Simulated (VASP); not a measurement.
Pa, 1 atom in the cell. It takes space group C2/m (No. 12, monoclinic). Conventional cell: a = 3.211 Å, b = 5.578 Å, c = 3.210 Å, α = 90.00°, β = 119.81°, γ = 90.00°. Within 4.2 Å of Pa (site symmetry 2/m) lie 14 Pa at 3.21 to 3.94 Å. 

| Property | Result |
| --- | --- |
| Program | VASP 6.6.1 |
| Task | single point |
| Functional | RPBE |
| Potentials or basis | VASP PAW PBE potentials, release 64 (Pa) |
| Cutoff | 520 eV |
| k mesh | 21 × 21 × 18 |
| Occupations | fermi-dirac, width 0.1 eV |
| Spin | no spin polarisation |
| Dipole correction | no |
| Further INCAR settings | ALGO = Fast; EDIFF = 1e-06; NBANDS = 12 |

Potentials or basis: VASP PAW PBE potentials, release 64 (Pa).

The run is started by

```console
$ cat potpaw_PBE.64/Pa/POTCAR > POTCAR
$ mpirun -np 1 vasp_std > vasp.out
```

Hardware: 1 thread of Intel(R) Xeon(R) 6975P-C (Granite Rapids), on a shared host.

Question: How long does it take, and how much memory?

Answer: Run time: 8.3 min on 1 thread of Intel(R) Xeon(R) 6975P-C (Granite Rapids), with other jobs on the host, peak memory 0.86 GiB. Counts: scf iterations 33, k points 2090.
